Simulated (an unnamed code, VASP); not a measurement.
**Be3CdSe4 in VASP and in the unnamed code**

```xyz
16
Lattice="7.6897 0.0000 0.0000 0.0000 6.5955 0.0000 0.0000 0.0000 6.2815" Properties=species:S:1:pos:R:3 pbc="T T T"
Be    0.0000    1.2059    3.1213
Be    1.9125    4.3628    3.1236
Be    5.7772    4.3628    3.1236
Be    3.8449    5.3896   -0.0195
Be    5.7574    2.2328   -0.0172
Be    1.9323    2.2328   -0.0172
Cd    3.8449    1.0632    3.1545
Cd    0.0000    5.5324    0.0138
Se    0.0000    1.4043    5.3794
Se    2.1196    4.2838    5.3819
Se    5.5701    4.2838    5.3819
Se    0.0000    5.5703    2.6473
Se    3.8449    5.1912    2.2386
Se    5.9645    2.3117    2.2411
Se    1.7253    2.3117    2.2411
Se    3.8449    1.0252    5.7880
```

Alike in both runs: functional PBE; k mesh 2 × 2 × 2; occupations gaussian, width 0.15 eV; no spin polarisation.

The unnamed code relaxed the structure, and its values are those at the end. VASP's run is a single point on that final structure, the one shown.

```csv
,VASP,unnamed code
version,VASP 6.6.1,unnamed code
potentials or method,"VASP PAW PBE potentials, release 64 (Be, Cd, Se)","scalar-relativistic, plane waves, PAW"
plane-wave cutoff (eV),520,420
valence electrons in the cell,84,180
```

The unnamed code gave:

| Quantity | Value |
| --- | --- |
| gap on the k mesh at the Fermi level (eV) | 2.53 |
| least direct gap on the mesh (eV) | 2.53 |
| pressure (GPa) | 0.1 |
| rms of the force components (eV/Å) | 0.020 |

Which values does VASP return?

gap on the k mesh at the Fermi level (eV): 2.54; least direct gap on the mesh (eV): 2.54; pressure (GPa): 0.3; rms of the force components (eV/Å): 0.025.

With one functional, cell and mesh, what is left measures potentials, basis and numerics. VASP's potentials hold 84 valence electrons a cell and the unnamed code's 180, so a difference there can come from the potentials and not from the codes.

The k mesh is coarse, so the values compare programs but aren't converged.

Run times:

|  | VASP | unnamed code |
| --- | --- | --- |
| wall time | not given | 48 s |
| run on | 1 core | 1 thread |
| processor | Intel Xeon Platinum 8259CL (Skylake/Cascade Lake) | Intel Xeon 6975P-C (Granite Rapids) |
| launch command | `mpirun -np 1 vasp_std > vasp.out` | `dft run input.yaml --threads 1 --pin off --max-ram 2560MiB --backend cpu --events-out ev --progress --plain --runs-dir out` |

Each run was timed once on a shared host, so it is rough. The unnamed code's time covers its whole relaxation, of 5 steps. The unnamed code was a development build.
